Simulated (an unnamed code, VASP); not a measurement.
## One calculation of Si, two programs

```xyz
4
Lattice="0.0000 -2.7008 -2.7008 0.0000 2.7008 -2.7008 5.7797 0.0000 0.0000" Properties=species:S:1:pos:R:3 pbc="T T T"
Si   -0.0706    0.0000   -2.7008
Si    2.9605    0.0000    0.0000
Si    1.4449    1.3504   -1.3504
Si    4.3348   -1.3504   -1.3504
```

Change from the starting cell: mode 6 frozen in at -0.066 Å, normal strain along x +0.0700.

Alike in both runs: task single point; functional LDA; k mesh 10 × 10 × 6; occupations gaussian, width 0.05 eV; no spin polarisation.

|  | VASP | unnamed code |
| --- | --- | --- |
| version | VASP 6.6.1 | unnamed code |
| potentials or method | VASP PAW LDA potentials, release 64 (Si), cutoff 520 eV | scalar-relativistic, plane waves, PAW |
| valence electrons in the cell | 16 | 16 |

```tsv
	VASP	unnamed code	unnamed code less VASP
gap on the k mesh at the Fermi level (eV)	none	none	-
pressure (GPa)	-5.5	-5.5	-0.04
traceless stress, the component that is largest in VASP (GPa)	-4.92	-4.91	+0.001
rms of the force components (eV/Å)	0.433	0.433	-0.0001
```

LDA's correlation is that of Perdew and Zunger in VASP and of Perdew and Wang (1992) in the unnamed code. Atom by atom the forces differ by 0.000 eV/Å (rms over components). A gap of «none» marks a metal or a gap that the smearing closes.

Time and hardware:

|  | VASP | unnamed code |
| --- | --- | --- |
| wall time | not given | 20 s |
| run on | 1 core | 1 thread |
| processor | AMD EPYC 9R45 (Zen 5) | Arm Neoverse N1 |
| launch command | `mpirun -np 1 vasp_std > vasp.out` | `dft run input.yaml --threads 1 --pin off --max-ram 2048MiB --backend cpu --events-out ev --progress --plain --runs-dir out` |

Each time is that of a single run on a host shared with other jobs, which can slow it. A time includes anything else that the run computed. The unnamed code was a development build. These times show the scale of the cost.
